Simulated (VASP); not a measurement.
**Mg2O5: single point with PBE**

Crystal: Mg2O5.

```
CELL_PARAMETERS angstrom
4.08867 0.00000 0.00000
0.00000 3.86411 0.00000
0.00000 0.00000 5.92133
ATOMIC_POSITIONS crystal
Mg 0.50000 0.00000 0.50000
Mg 0.00000 0.00000 0.00000
O 0.00000 0.00000 0.38829
O 0.00000 0.00000 0.61171
O 0.50000 0.50000 0.50000
O 0.50000 0.00000 0.00000
O 0.00000 0.50000 0.00000
```

The cell was generated, and may not be a known phase.

| Item | Value |
| --- | --- |
| Program | VASP 6.6.1 |
| Task | single point |
| Functional | PBE |
| Potentials or basis | VASP PAW PBE potentials, release 64 (Mg, O) |
| Cutoff | 600 eV |
| k mesh | 4 × 4 × 3 |
| Occupations | gaussian, width 0.2 eV |
| Spin | no spin polarisation |
| Dipole correction | no |
| Further INCAR settings | ALGO = Normal; EDIFF = 1e-06; NBANDS = 26 |

```json
{"Pressure": "-0.3 GPa", "Largest force": "0.534 eV/Å", "Band gap on the k mesh": "zero (bands 17 and 18 overlap by 0.33 eV)"}
```

Forces on the atoms (eV/Å):
```
Mg   0.000  0.000  0.000
Mg   0.000  0.000  0.000
O    0.000  0.000 -0.534
O    0.000  0.000  0.534
O    0.000  0.000  0.000
O    0.000  0.000  0.000
O    0.000  0.000  0.000
```

Stress tensor (GPa, compression positive):
```
-0.20  0.00  0.00
 0.00 -0.83  0.00
 0.00  0.00  0.05
```

Levels at points of the mesh, in eV from the Fermi level:
| k point | band 14 | band 15 | band 16 | band 17 | band 18 | band 19 | band 20 | band 21 |
| --- | --- | --- | --- | --- | --- | --- | --- | --- |
| (0.00, 0.00, 0.00) | -0.18 | -0.15 | -0.01 | 0.01 | 0.16 | 0.26 | 6.02 | 6.51 |
| (0.50, 0.00, 0.00) | -0.63 | -0.48 | -0.41 | -0.11 | -0.02 | 0.17 | 6.33 | 7.82 |
| (0.00, 0.50, 0.00) | -0.74 | -0.70 | -0.70 | -0.23 | -0.13 | 0.45 | 6.28 | 8.34 |
| (0.50, 0.50, 0.00) | -0.48 | -0.41 | -0.04 | 0.08 | 0.35 | 0.72 | 6.03 | 9.33 |

Run time: 93 s on 1 thread of Intel(R) Xeon(R) Processor (Emerald Rapids) (shared host), peak memory 0.24 GiB.

Caveat: the k points lie up to 0.41 Å⁻¹ apart; semilocal functionals underestimate gaps, and a narrow one can read as zero.
